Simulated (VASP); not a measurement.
Write the native input for VASP 6.6.1 that does the following.

| Quantity | Value |
| --- | --- |
| Task | single point |
| Functional | LDA |
| Potentials or basis | VASP PAW LDA potentials, release 64 (Si, O) |
| Cutoff | 520 eV |
| k mesh | 5 × 5 × 5 |
| Occupations | fermi-dirac, width 0.05 eV |
| Spin | no spin polarisation |
| Dipole correction | no |
| Further INCAR settings | ALGO = Normal; EDIFF = 1e-06; NBANDS = 44 |

The structure of SiO2 lies in POSCAR:

```
SiO2
1.0
   -2.6157003254      4.7248967356      4.4426696545
    2.6157003254     -4.7248967356      4.4426696545
    2.6157003254      4.7248967356     -4.4426696545
Si O
4 8
Direct
    0.2609225610      0.8437175428      0.4172050182
    0.0734874753      0.1562824572      0.9172050182
    0.7390774390      0.1562824572      0.5827949818
    0.9265125247      0.8437175428      0.0827949818
    0.5000000000      0.0000000000      0.5000000000
    0.0000000000      0.0000000000      0.0000000000
    0.7889191896      0.0000000000      0.2889191896
    0.2110808104      0.5000000000      0.2110808104
    0.2110808104      0.0000000000      0.7110808104
    0.7889191896      0.5000000000      0.7889191896
    0.8737185795      0.1237185795      0.7500000000
    0.1262814205      0.8762814205      0.2500000000
```

The input as run:

INCAR

```
SYSTEM = SiO2
ALGO = Normal ; EDIFF = 1E-6
ENCUT = 520 ; ISIF = 2
ISMEAR = -1 ; LASPH = .TRUE.
LCHARG = .FALSE. ; LREAL = .FALSE.
LWAVE = .FALSE. ; NBANDS = 44
NELM = 60 ; PREC = Accurate
SIGMA = 0.05
```

KPOINTS

```
k-points
0
G
  5 5 5
  0 0 0
```

Potentials or basis: VASP PAW LDA potentials, release 64 (Si, O).

Launch:

```sh
$ cat potpaw_LDA.64/Si/POTCAR potpaw_LDA.64/O/POTCAR > POTCAR
$ mpirun -np 1 vasp_std > vasp.out
```

Results of the run:

```yaml
Pressure: 0.3 GPa
Largest_force: 0.063 eV/Å
Band_gap_on_the_k_mesh: 5.42 eV
```

Wall time 4.1 min on 1 thread of Intel(R) Xeon(R) 6975P-C (Granite Rapids), with other jobs on the host, peak memory 0.4 GiB.
